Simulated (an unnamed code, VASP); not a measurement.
Ta2H3: VASP beside the unnamed code

Contents of INCAR:

```
SYSTEM = Ta2H3
ALGO = Normal
EDIFF = 1E-6
EDIFFG = -0.04
ENCUT = 600
GGA = PE
IBRION = 2
ISIF = 3
ISMEAR = 0
LASPH = .TRUE.
LCHARG = .FALSE.
LREAL = .FALSE.
LWAVE = .FALSE.
NELM = 80
NSW = 90
PREC = Accurate
SIGMA = 0.1
```

The input KPOINTS:

```
k-points
0
G
  6 6 6
  0 0 0
```

The input POSCAR:

```
Ta2H3
1.0
    2.5536174078      1.4743316978      4.6479671605
   -2.5536174078      1.4743316978      4.6479671605
    0.0000000000     -2.9486633957      4.6479671605
Ta H
4 6
Direct
    0.8521800000      0.8521800000      0.8521800000
    0.6478200000      0.6478200000      0.6478200000
    0.1478200000      0.1478200000      0.1478200000
    0.3521800000      0.3521800000      0.3521800000
    0.0562500000      0.4437500000      0.7500000000
    0.7500000000      0.0562500000      0.4437500000
    0.4437500000      0.7500000000      0.0562500000
    0.9437500000      0.5562500000      0.2500000000
    0.2500000000      0.9437500000      0.5562500000
    0.5562500000      0.2500000000      0.9437500000
```

Input for the unnamed code:

```yaml
crystal:
  lattice:
    - [2.5536174078, 1.4743316978, 4.6479671605]
    - [-2.5536174078, 1.4743316978, 4.6479671605]
    - [0.0, -2.9486633957, 4.6479671605]
  atoms:
    - { symbol: Ta, position: [0.85218, 0.85218, 0.85218] }
    - { symbol: Ta, position: [0.64782, 0.64782, 0.64782] }
    - { symbol: Ta, position: [0.14782, 0.14782, 0.14782] }
    - { symbol: Ta, position: [0.35218, 0.35218, 0.35218] }
    - { symbol: H, position: [0.05625, 0.44375, 0.75] }
    - { symbol: H, position: [0.75, 0.05625, 0.44375] }
    - { symbol: H, position: [0.44375, 0.75, 0.05625] }
    - { symbol: H, position: [0.94375, 0.55625, 0.25] }
    - { symbol: H, position: [0.25, 0.94375, 0.55625] }
    - { symbol: H, position: [0.55625, 0.25, 0.94375] }
basis:
  ecutwfc: 420
kpoints:
  mp_grid: { grid: [6, 6, 6] }
hamiltonian:
  xc: pbe
scf:
  occupations: { method: gaussian, width: 0.1 }
  lower_state_search: "off"
output:
  forces: true
  stress: true
  eigenvalues: true
relax:
  adjacent_minimum: "off"
  f_tol: 0.04
  max_steps: 70
  cell: { stress_tol: 0.4 }
```

Alike in both runs: task relaxation of cell and atoms; functional PBE; k mesh 6 × 6 × 6; occupations gaussian, width 0.1 eV; no spin polarisation.

|  | VASP | unnamed code |
| --- | --- | --- |
| version | VASP 6.6.1 | unnamed code |
| potentials or method | VASP PAW PBE potentials, release 64 (Ta_pv, H), cutoff 600 eV | scalar-relativistic, plane waves, PAW |
| valence electrons in the cell | 50 | 58 |

|  | VASP | unnamed code | unnamed code less VASP |
| --- | --- | --- | --- |
| gap on the k mesh at the Fermi level, each at its own relaxed structure (eV) | none | none | - |
| relaxed volume (Å³/atom) | 8.74 | 8.75 | +0.005 |
| relaxed cell length with the largest relative difference (Å) | 4.955 | 4.955 | 0.0000 |

A gap of «none» marks a metal or a gap that the smearing closes. VASP's potentials hold 50 valence electrons a cell and the unnamed code's 58, so a difference there can come from the potentials and not from the codes.

Neither program's run includes spin-orbit coupling. Noted on VASP's run: the volume moved by over 15 %.

Time and hardware:

|  | VASP | unnamed code |
| --- | --- | --- |
| wall time | not given | 83 s |
| run on | 1 core | 1 thread |
| processor | Intel Xeon 6975P-C (Granite Rapids) | Intel Xeon Platinum 8259CL (Skylake/Cascade Lake) |
| launch command | `mpirun -np 1 vasp_std > vasp.out` | `dft run input.yaml --threads 1 --pin off --max-ram 2560MiB --backend cpu --events-out ev --progress --plain --runs-dir out` |

Each run was timed once on a shared host, so it is rough. The unnamed code's time covers its whole relaxation, of 8 steps. The unnamed code was a development build.
